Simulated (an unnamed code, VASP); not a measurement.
AlFe: VASP beside the unnamed code

```xyz
2
Lattice="2.8385 0.0000 0.0000 0.0000 2.8385 0.0000 0.0000 0.0000 2.8385" Properties=species:S:1:pos:R:3 pbc="T T T"
Fe    0.0000    0.0000    0.0000
Al    1.4193    1.4193    1.4193
```

Alike in both runs: functional PBE; dispersion D3(BJ); k mesh 14 × 14 × 14; occupations gaussian, width 0.1 eV; no spin polarisation.

The unnamed code relaxed the structure, and its values are those at the end. VASP's run is a single point on that final structure, the one shown.

|  | VASP | unnamed code |
| --- | --- | --- |
| version | VASP 6.6.1 | unnamed code |
| potentials or method | VASP PAW PBE potentials, release 64 (Fe, Al) | scalar-relativistic, plane waves, PAW |
| plane-wave cutoff (eV) | 600 | 420 |
| valence electrons in the cell | 11 | 19 |

```csv
,VASP,unnamed code,unnamed code less VASP
gap on the k mesh at the Fermi level (eV),none,none,-
pressure (GPa),0.0,0.0,-0.04
```

A gap of «none» marks a metal or a gap that the smearing closes. VASP's potentials hold 11 valence electrons a cell and the unnamed code's 19, so a difference there can come from the potentials and not from the codes.

How long it took:

- unnamed code: 3.2 s of wall time on 4 threads of an Intel Xeon Platinum 8259CL (Skylake/Cascade Lake), started by `dft run input.yaml --threads 4 --pin off --max-ram 10240MiB --backend cpu --events-out ev --progress --plain --runs-dir out`.

Each time is that of a single run on a host shared with other jobs, which can slow it. The unnamed code's time covers its whole relaxation, of 4 steps. The unnamed code was a development build.
